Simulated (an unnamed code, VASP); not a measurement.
GeSe in VASP and in the unnamed code

INCAR

```
ALGO     = Normal         # electronic algorithm
DIPOL    = 0.5 0.5 0.395
EDIFF    = 1E-6           # SCF threshold, eV
ENCUT    = 410            # plane-wave cutoff, eV
GGA      = PE             # functional
GGA_COMPAT= False        
IDIPOL   = 3            
ISIF     = 2              # what is computed and relaxed
ISMEAR   = 0              # smearing method
IVDW     = 12             # dispersion correction
LASPH    = True           # aspherical terms in the spheres
LCHARG   = False          # write CHGCAR
LDIPOL   = True         
LREAL    = False          # projectors in reciprocal space
LWAVE    = False          # write WAVECAR
NBANDS   = 50             # bands
NELM     = 120            # most SCF steps
NELMDL   = -8           
PREC     = Accurate       # precision mode
SIGMA    = 0.05           # smearing width, eV
```

File KPOINTS:

```
k-points
0
Gamma
  7 6 1
```

Contents of POSCAR:

```
GeSe
1.0
    3.9628572741      0.0000000000      0.0000000000
    0.0000000000      4.2334888656      0.0000000000
    0.0000000000      0.0000000000     22.7020379072
Ge Se
4 4
Direct
    0.7500000000      0.5989649146      0.2021365043
    0.2500000000      0.0989649146      0.3088757230
    1.5000000000      1.2989649146      0.4801300033
    1.0000000000      0.7989649146      0.5868692220
    0.2500000000      0.0174857244      0.1982200901
    0.7500000000      0.5174857244      0.3127921371
    1.0000000000      0.7174857244      0.4762135892
    1.5000000000      1.2174857244      0.5907856362
```

Input for the unnamed code:

```yaml
crystal:
  lattice:
    - [3.9628572741, 0.0, 0.0]
    - [0.0, 4.2334888656, 0.0]
    - [0.0, 0.0, 22.7020379072]
  atoms:
    - { symbol: Ge, position: [0.75, 0.5989649146, 0.2021365043] }
    - { symbol: Se, position: [0.25, 0.0174857244, 0.1982200901] }
    - { symbol: Se, position: [0.75, 0.5174857244, 0.3127921371] }
    - { symbol: Ge, position: [0.25, 0.0989649146, 0.308875723] }
    - { symbol: Ge, position: [1.5, 1.2989649146, 0.4801300033] }
    - { symbol: Se, position: [1.0, 0.7174857244, 0.4762135892] }
    - { symbol: Se, position: [1.5, 1.2174857244, 0.5907856362] }
    - { symbol: Ge, position: [1.0, 0.7989649146, 0.586869222] }
basis:
  ecutwfc: 420
kpoints:
  mp_grid: { grid: [7, 6, 1] }
hamiltonian:
  xc: pbe
  pseudopotentials: { kind: paw, paw: { folder: soft_1 } }
  dispersion: d3bj
scf:
  occupations: { method: gaussian, width: 0.05 }
output:
  forces: true
  eigenvalues: true
efield:
  axis: 3
  dipole_correction: true
  ramp_width: 0.04
```

Alike in both runs: task single point; functional PBE; dispersion D3(BJ); k mesh 7 × 6 × 1; occupations gaussian, width 0.05 eV; no spin polarisation.

|  | VASP | unnamed code |
| --- | --- | --- |
| version | VASP 6.6.1 | unnamed code |
| potentials or method | VASP PAW PBE potentials, release 64 (Ge_d, Se) | scalar-relativistic, plane waves, PAW |
| plane-wave cutoff (eV) | 410 | 420 |
| valence electrons in the cell | 80 | 120 |

```tsv
	VASP	unnamed code	unnamed code less VASP
gap on the k mesh at the Fermi level (eV)	1.20	1.20	+0.002
least direct gap on the mesh (eV)	1.48	1.48	+0.007
rms of the force components (eV/Å)	0.054	0.048	-0.0059
```

VASP's potentials hold 80 valence electrons a cell and the unnamed code's 120, so a difference there can come from the potentials and not from the codes. The unnamed code's warnings: dispersion switch in reach.

Run times:

- unnamed code: 11 s of wall time on 2 threads of an AMD EPYC 9R45 (Zen 5), started by `dft run input.yaml --threads 2 --pin off --max-ram 6144MiB --backend cpu --events-out ev --progress --plain --runs-dir out`.

Each time is that of a single run on a host shared with other jobs, which can slow it. A time includes anything else that the run computed. The unnamed code was a development build. These times show the scale of the cost.
